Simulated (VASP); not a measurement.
Here is a VASP 6.6.1 calculation.

INCAR

```
SYSTEM = WSe2
PREC = Accurate
ENCUT = 520
EDIFF = 1E-7
ISMEAR = -1
SIGMA = 0.02
LREAL = .FALSE.
LASPH = .TRUE.
NELM = 100
ALGO = Normal
ISIF = 2
LWAVE = .FALSE.
LCHARG = .FALSE.
LDIPOL = .TRUE.
IDIPOL = 3
DIPOL = 0.5 0.5 0.288
GGA = PE
NBANDS = 20
```

Contents of KPOINTS:

```
Automatic mesh
0
G
  12 12 1
  0 0 0
```

Contents of POSCAR:

```
WSe2
1.0
    3.2812780424      0.0000000000      0.0000000000
   -1.6406390212      2.8416701416      0.0000000000
    0.0000000000      0.0000000000     31.2377754424
W Se
1 2
Direct
    0.3333333333      0.6666666667      0.2881127056
    0.6666666667      0.3333333333      0.3416588454
    0.6666666667      0.3333333333      0.2345665658
```

Potentials or basis: VASP PAW PBE potentials, release 64 (W_sv, Se).

Launch:

```bash
$ cat potpaw_PBE.64/W_sv/POTCAR potpaw_PBE.64/Se/POTCAR > POTCAR
$ mpirun -np 1 vasp_std > vasp.out
```

(1) Predict the largest force.

(2) What does it give for the band gap on the k mesh?

Results:

(1) 0.403 eV/Å.

(2) 1.66 eV, direct.

Caveat: the cell differs from its parent crystal (strain -1.0%); spin-orbit coupling is left out, which moves the levels of the heavy elements.

Timing: the PBE single point behind this (3 atoms in its input) took 4 min of wall time on one MPI rank of Intel Xeon Platinum 8259CL (Skylake/Cascade Lake). The host was shared with other jobs, which can slow a run.
